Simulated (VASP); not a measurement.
# K (Pm-3m) in VASP: notebook

Runs on K. Level: PBEsol. Tasks: single point.

Everything below comes from runs of VASP 6.6.1. Logs are shortened: lines on timing, memory, paths and dates and some standing lists are left out, and cuts for length are marked.

**1. The cell of the first run**

Symmetry: Pm-3m, No. 221, cubic system. Conventional cell: a = 4.232 Å, b = 4.232 Å, c = 4.232 Å, α = 90.00°, β = 90.00°, γ = 90.00°. K (site symmetry m-3m) has 6 K at 4.23 Å within 5.6 Å.

This isn't the form of K at room conditions, which is bcc.

**2. Single point, PBEsol**

Input file INCAR:

```
SYSTEM = K
PREC = Accurate
ENCUT = 500
EDIFF = 1E-6
ISMEAR = 0
SIGMA = 0.05
LREAL = .False.
LASPH = .True.
NELM = 120
ALGO = Normal
ISIF = 2
LWAVE = .False.
LCHARG = .False.
GGA = PS
NBANDS = 10
GGA_COMPAT = .False.
```

Input file KPOINTS:

```
Automatic mesh
0
Gamma
  10 10 10
  0 0 0
```

Input file POSCAR:

```
K
1.0
    4.2317504768      0.0000000000      0.0000000000
    0.0000000000      4.2317504768      0.0000000000
    0.0000000000      0.0000000000      4.2317504768
K
1
Direct
    0.0000000000      0.0000000000      0.0000000000
```

Potentials or basis: VASP PAW PBE potentials, release 64 (K_sv).

Launch:

```console
$ cat potpaw_PBE.64/K_sv/POTCAR > POTCAR
$ mpirun -np 1 vasp_std > vasp.out
```

OUTCAR:

```text
SYSTEM = K
   PREC = Accurate
   ENCUT = 500
   EDIFF = 1E-6
   ISMEAR = 0
   LREAL = .False.
   LASPH = .True.
   NELM = 120
   ISIF = 2
   GGA = PS

 ion  position               nearest neighbor table
   1  0.000  0.000  0.000-

  LATTYP: Found a simple cubic cell.
 ALAT       =     4.2317504768

  Lattice vectors:

 A1 = (   4.2317504768,   0.0000000000,   0.0000000000)
 A2 = (   0.0000000000,   4.2317504768,   0.0000000000)
 A3 = (   0.0000000000,   0.0000000000,   4.2317504768)

Analysis of symmetry for initial positions (statically):
=====================================================================
 Subroutine PRICEL returns:
 Original cell was already a primitive cell.

 Routine SETGRP: Setting up the symmetry group for a
 simple cubic supercell.

 Subroutine GETGRP returns: Found 48 space group operations
 (whereof 48 operations were pure point group operations)
 out of a pool of 48 trial point group operations.

The static configuration has the point symmetry O_h .

Analysis of symmetry for dynamics (positions and initial velocities):
=====================================================================
 Subroutine PRICEL returns:
 Original cell was already a primitive cell.

 Routine SETGRP: Setting up the symmetry group for a
 simple cubic supercell.

 Subroutine GETGRP returns: Found 48 space group operations
 (whereof 48 operations were pure point group operations)
 out of a pool of 48 trial point group operations.

The dynamic configuration has the point symmetry O_h .

 Subroutine INISYM returns: Found 48 space group operations
 (whereof 48 operations are pure point group operations),
 and found     1 'primitive' translations

----------------------------------------------------------------------------------------

                                     Primitive cell

  volume of cell :      75.7810

  direct lattice vectors                    reciprocal lattice vectors
     4.231750477  0.000000000  0.000000000     0.236308829  0.000000000  0.000000000
     0.000000000  4.231750477  0.000000000     0.000000000  0.236308829  0.000000000
     0.000000000  0.000000000  4.231750477     0.000000000  0.000000000  0.236308829

  length of vectors
     4.231750477  4.231750477  4.231750477     0.236308829  0.236308829  0.236308829

  position of ions in fractional coordinates (direct lattice)
     0.000000000  0.000000000  0.000000000

  ion indices of the primitive-cell ions
   primitive index   ion index
                 1           1

----------------------------------------------------------------------------------------

 KPOINTS: Automatic mesh

Automatic generation of k-mesh.
 Grid dimensions read from file:
 generate k-points for:   10   10   10

 Generating k-lattice:

  Cartesian coordinates                     Fractional coordinates (reciprocal lattice)
     0.023630883  0.000000000  0.000000000     0.100000000  0.000000000  0.000000000
     0.000000000  0.023630883  0.000000000     0.000000000  0.100000000  0.000000000
     0.000000000  0.000000000  0.023630883     0.000000000  0.000000000  0.100000000

  Length of vectors
     0.023630883  0.023630883  0.023630883

  Shift w.r.t. Gamma in fractional coordinates (k-lattice)
     0.000000000  0.000000000  0.000000000

 Subroutine IBZKPT returns following result:
 ===========================================

 Found     56 irreducible k-points:

 Following reciprocal coordinates:
            Coordinates               Weight
  0.000000  0.000000  0.000000      1.000000
  0.100000  0.000000  0.000000      6.000000
  0.200000  0.000000  0.000000      6.000000
  0.300000  0.000000  0.000000      6.000000
  0.400000  0.000000  0.000000      6.000000
  0.500000  0.000000  0.000000      3.000000
[... 16 lines left out ...]
  0.200000  0.100000  0.100000     24.000000
  0.300000  0.100000  0.100000     24.000000
 [... further k-points ...]
   k-points           NKPTS =     56   k-points in BZ     NKDIM =     56   number of bands    NBANDS=     10
   number of dos      NEDOS =    301   number of ions     NIONS =      1
   total plane-waves  NPLWV =  32768
   dimension x,y,z NGX =    32 NGY =   32 NGZ =   32
   dimension x,y,z NGXF=    64 NGYF=   64 NGZF=   64
   ions per type =               1
   NGX,Y,Z   is equivalent  to a cutoff of  12.57, 12.57, 12.57 a.u.
   NGXF,Y,Z  is equivalent  to a cutoff of  25.14, 25.14, 25.14 a.u.
 SYSTEM =  K
   PREC   = accura    normal or accurate (medium, high low for compatibility)
   ISTART =      0    job   : 0-new  1-cont  2-samecut
   ICHARG =      2    charge: 1-file 2-atom 10-const
   ISPIN  =      1    spin polarized calculation?
   LNONCOLLINEAR =      F non collinear calculations
   LSORBIT =      F    spin-orbit coupling
   LASPH  =      T    aspherical Exc in radial PAW
   ENCUT  =  500.0 eV  36.75 Ry    6.06 a.u.   7.72  7.72  7.72*2*pi/ulx,y,z
   NELM   =    120;   NELMIN=  2; NELMDL= -5     # of ELM steps
   EDIFF  = 0.1E-05   stopping-criterion for ELM
   LREAL  =      F    real-space projection
   EDIFFG = 0.1E-04   stopping-criterion for IOM
   NSW    =      0    number of steps for IOM
   IBRION =     -1    ionic relax: 0-MD 1-quasi-New 2-CG
   NFREE  =      0    steps in history (QN), initial steepest desc. (CG)
   ISIF   =      2    stress and relaxation
   ISYM   =      2    0-nonsym 1-usesym 2-fastsym
   POTIM  = 0.5000    time-step for ionic-motion
   TEBEG  =    0.0;   TEEND  =   0.0 temperature during run
   PSTRESS=    0.0 pullay stress
   NELECT =       9.0000    total number of electrons
   NUPDOWN=      -1.0000    fix difference up-down
   EMIN   =  10.00;   EMAX   =-10.00  energy-range for DOS
   EFERMI =   0.00;   METHOD = LEGACY
   ISMEAR =     0;   SIGMA  =   0.05  broadening in eV -4-tet -1-fermi 0-gaus
   EFERMI_NEDOS =   21; number of points for ismear=-14 and -15
   IALGO  =     38    algorithm
   IMIX   =      4    mixing-type and parameters
     AMIX     =   0.40;   BMIX     =  1.00
     AMIX_MAG =   1.60;   BMIX_MAG =  1.00
  volume/ion in A,a.u.               =      75.78       511.40
  Fermi-wavevector in a.u.,A,eV,Ry     =   0.804703  1.520668  8.810411  0.647547
  Thomas-Fermi vector in A             =   1.912809
   LORBIT       =      0    0 simple, 1 ext, 2 COOP (PROOUT), +10 PAW based schemes
   GGA     = PS    functional components
   LHFCALC =     F    Hartree Fock is set to
   AEXX    =    0.0000 exact exchange contribution
   IVDW    =     0    specifies the selected vdW correction
   LEPSILON=     F    determine dielectric tensor
   LRPA    =     F    only Hartree local field effects (RPA)
 non-spin polarized calculation
 Gauss-broadening in eV      SIGMA  =   0.05
  energy-cutoff  :      500.00
  volume of cell :       75.78
 maximum number of plane-waves:      1956
 NGX is ok and might be reduce to    32

 number of electron       8.9999997 magnetization

 Free energy of the ion-electron system (eV)
  ---------------------------------------------------
  ext. energy  EPLUGINS =         0.00000000
  ---------------------------------------------------
  free energy    TOTEN  =        -1.02627630 eV

  energy without entropy =       -1.02510107  energy(sigma->0) =       -1.02568868

 E-fermi :  -0.1528     XC(G=0):  -5.6169

 val. band max:       -0.2118126023   @ k =   0.4000   0.2000   0.2000
 cond. band min:      -0.1411845322   @ k =   0.4000   0.3000   0.0000
 fundamental gap:      0.0706280701
 Fermi energy:        -0.1527893301

 k-point     1 :       0.0000    0.0000    0.0000
  band No.  band energies     occupation
      1     -32.3856      2.00000
      2     -15.8813      2.00000
      3     -15.8813      2.00000
      4     -15.8813      2.00000
      5      -2.3285      2.00000
      6       2.6896      0.00000
      7       2.6896      0.00000
      8       6.0783      0.00000
      9       6.0831      0.00000
     10       6.0880      0.00000

 k-point     2 :       0.1000    0.0000    0.0000
  band No.  band energies     occupation
      1     -32.3851      2.00000
      2     -15.8911      2.00000
      3     -15.8805      2.00000
      4     -15.8805      2.00000
      5      -2.2319      2.00000
      6       2.5995      0.00000
      7       2.7375      0.00000
      8       5.6454      0.00000
      9       5.6454      0.00000
     10       5.9633      0.00000

 k-point     3 :       0.2000    0.0000    0.0000
  band No.  band energies     occupation
      1     -32.3837      2.00000
      2     -15.9167      2.00000
      3     -15.8783      2.00000
      4     -15.8783      2.00000
      5      -1.9473      2.00000
      6       2.2305      0.00000
      7       2.8715      0.00000
      8       5.1798      0.00000
      9       5.1798      0.00000
     10       5.6203      0.00000

 k-point     4 :       0.3000    0.0000    0.0000
  band No.  band energies     occupation
      1     -32.3821      2.00000
      2     -15.9480      2.00000
      3     -15.8756      2.00000
      4     -15.8756      2.00000
      5      -1.4894      2.00000
      6       1.5380      0.00000
      7       3.0592      0.00000
      8       4.8201      0.00000
      9       4.8201      0.00000
     10       5.7965      0.00000

 k-point     5 :       0.4000    0.0000    0.0000
  band No.  band energies     occupation
      1     -32.3807      2.00000
      2     -15.9731      2.00000
      3     -15.8735      2.00000
      4     -15.8735      2.00000
      5      -0.8804      2.00000
      6       0.7027      0.00000
      7       3.2355      0.00000
      8       4.5940      0.00000
      9       4.5940      0.00000
     10       6.3099      0.00000

 k-point     6 :       0.5000    0.0000    0.0000
  band No.  band energies     occupation
      1     -32.3802      2.00000
      2     -15.9827      2.00000
      3     -15.8726      2.00000
      4     -15.8726      2.00000
      5      -0.2438      1.98992
      6      -0.0217      0.00021
      7       3.3106      0.00000
      8       4.5170      0.00000
      9       4.5170      0.00000
     10       6.2299      0.00000
[... 183 lines left out ...]
 k-point    21 :       0.5000    0.5000    0.0000
  band No.  band energies     occupation
      1     -32.3750      2.00000
      2     -15.9697      2.00000
      3     -15.9697      2.00000
      4     -15.8644      2.00000
      5       0.9051      0.00000
      6       1.9377      0.00000
      7       2.0291      0.00000
      8       2.0291      0.00000
      9       4.9653      0.00000
     10       4.9653      0.00000

 k-point    22 :       0.1000    0.1000    0.1000
  band No.  band energies     occupation
      1     -32.3841      2.00000
      2     -15.8903      2.00000
      3     -15.8889      2.00000
      4     -15.8889      2.00000
      5      -2.0404      2.00000
      6       2.6521      0.00000
      7       2.6521      0.00000
      8       4.8523      0.00000
      9       5.5412      0.00000
     10       5.5412      0.00000

 k-point    23 :       0.2000    0.1000    0.1000
  band No.  band energies     occupation
      1     -32.3827      2.00000
      2     -15.9148      2.00000
      3     -15.8875      2.00000
      4     -15.8867      2.00000
      5      -1.7594      2.00000
      6       2.3453      0.00000
      7       2.7916      0.00000
      8       4.4929      0.00000
      9       5.0276      0.00000
     10       5.6157      0.00000

 k-point    24 :       0.3000    0.1000    0.1000
  band No.  band energies     occupation
      1     -32.3811      2.00000
      2     -15.9459      2.00000
      3     -15.8847      2.00000
      4     -15.8839      2.00000
      5      -1.3074      2.00000
      6       1.6743      0.00000
      7       3.0006      0.00000
      8       4.4372      0.00000
      9       4.5832      0.00000
     10       5.7069      0.00000

 [... further k-points ...]

------------------------ aborting loop because EDIFF is reached ----------------------------------------

  FORCE on cell =-STRESS in cart. coord.  units (eV):
  Direction    XX          YY          ZZ          XY          YZ          ZX
  --------------------------------------------------------------------------------------
  -------------------------------------------------------------------------------------
  Total       -0.0029794     -0.0029794     -0.0029794      0.0000000      0.0000000     -0.0000000
  in kB       -0.0629907     -0.0629907     -0.0629907      0.0000000      0.0000000     -0.0000000
  external PRESSURE =      -0.0629907 kB  Pullay stress =       0.0000000 kB

 VOLUME and BASIS-vectors are now :
 -----------------------------------------------------------------------------
  energy-cutoff  :      500.00
  volume of cell :       75.78
      direct lattice vectors                 reciprocal lattice vectors
     4.231750477  0.000000000  0.000000000     0.236308829  0.000000000  0.000000000
     0.000000000  4.231750477  0.000000000     0.000000000  0.236308829  0.000000000
     0.000000000  0.000000000  4.231750477     0.000000000  0.000000000  0.236308829

 POSITION                                       TOTAL-FORCE (eV/Angst)
 -----------------------------------------------------------------------------------
      0.00000      0.00000      0.00000         0.000000      0.000000      0.000000
 -----------------------------------------------------------------------------------
    total drift:                               -0.000000      0.000000      0.000000

  FREE ENERGIE OF THE ION-ELECTRON SYSTEM (eV)
  ---------------------------------------------------
  free  energy   TOTEN  =        -1.0262762952 eV

  energy  without entropy=       -1.0251010684  energy(sigma->0) =       -1.02568868
```

Run time: 14 s. Hardware: 1 thread of Intel Xeon 8481C, shared host; peak memory 0.19 GiB.

What came out:

- Free energy: -1.0263 eV
- Pressure: 0.0 GPa
- Band gap on the k mesh: zero (an odd number of electrons rules out a gap without spin polarisation)

Levels at points of the mesh, in eV from the Fermi level:
```csv
k point,band 1,band 2,band 3,band 4,band 5,band 6,band 7,band 8,band 9
"(0.00, 0.00, 0.00)",-32.23,-15.73,-15.73,-15.73,-2.18,2.84,2.84,6.23,6.24
"(0.50, 0.00, 0.00)",-32.23,-15.83,-15.72,-15.72,-0.09,0.13,3.46,4.67,4.67
"(0.50, 0.50, 0.00)",-32.22,-15.82,-15.82,-15.71,1.06,2.09,2.18,2.18,5.12
"(0.50, 0.50, 0.50)",-32.22,-15.80,-15.80,-15.80,2.24,2.24,2.24,4.29,4.42
```

Caveat: the PAW data sets were made with another functional, which shifts forces and pressure a little.

[end of part 1 of 2]

The gap in the log of VASP goes by the Fermi energy; the results here count the filled bands.